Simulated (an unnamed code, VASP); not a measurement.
## C: VASP beside the unnamed code

```
C
1.0
     2.45881    0.00000    0.00000
     0.00000    9.52769    0.00000
     0.00000    0.00000   25.15907
C
12
Direct
  0.00000 0.13498 0.29978
  0.50000 0.16419 0.32170
  0.50000 0.23348 0.37392
  0.00000 0.26618 0.39863
  0.00000 0.33330 0.44952
  0.50000 0.36629 0.47459
  0.50000 0.43306 0.52538
  0.00000 0.46603 0.55045
  0.00000 0.53307 0.60136
  0.50000 0.56572 0.62609
  0.50000 0.63489 0.67833
  0.00000 0.66404 0.70025
```

Alike in both runs: functional PBEsol; k mesh 14 × 4 × 1; occupations gaussian, width 0.1 eV; no spin polarisation.

The unnamed code relaxed the structure, and its values are those at the end. VASP's run is a single point on that final structure, the one shown.

|  | VASP | unnamed code |
| --- | --- | --- |
| version | VASP 6.6.1 | unnamed code |
| potentials or method | VASP PAW PBE potentials, release 64 (C) | scalar-relativistic, plane waves, PAW |
| plane-wave cutoff (eV) | 520 | 420 |
| valence electrons in the cell | 48 | 48 |

|  | VASP | unnamed code | unnamed code less VASP |
| --- | --- | --- | --- |
| gap on the k mesh at the Fermi level (eV) | none | none | - |
| rms of the force components (eV/Å) | 0.012 | 0.002 | -0.0105 |
| work function, face that differs most (eV) | 5.48 | 5.48 | +0.003 |

VASP's potentials were made for PBE, not for PBEsol. A gap of «none» marks a metal or a gap that the smearing closes.

Time and hardware:

|  | VASP | unnamed code |
| --- | --- | --- |
| wall time | not given | 16 min |
| run on | 1 core | 1 thread |
| processor | AMD EPYC 9R45 (Zen 5) | Intel Xeon at 2.5 GHz (Skylake/Cascade Lake) |
| launch command | `mpirun -np 1 vasp_std > vasp.out` | `dft run input.yaml --threads 1 --pin off --max-ram 2560MiB --backend cpu --events-out ev --progress --plain --runs-dir out` |

Each time is that of a single run on a shared host, so it is rough. The unnamed code's time covers its whole relaxation, of 6 steps. The unnamed code was a development build.
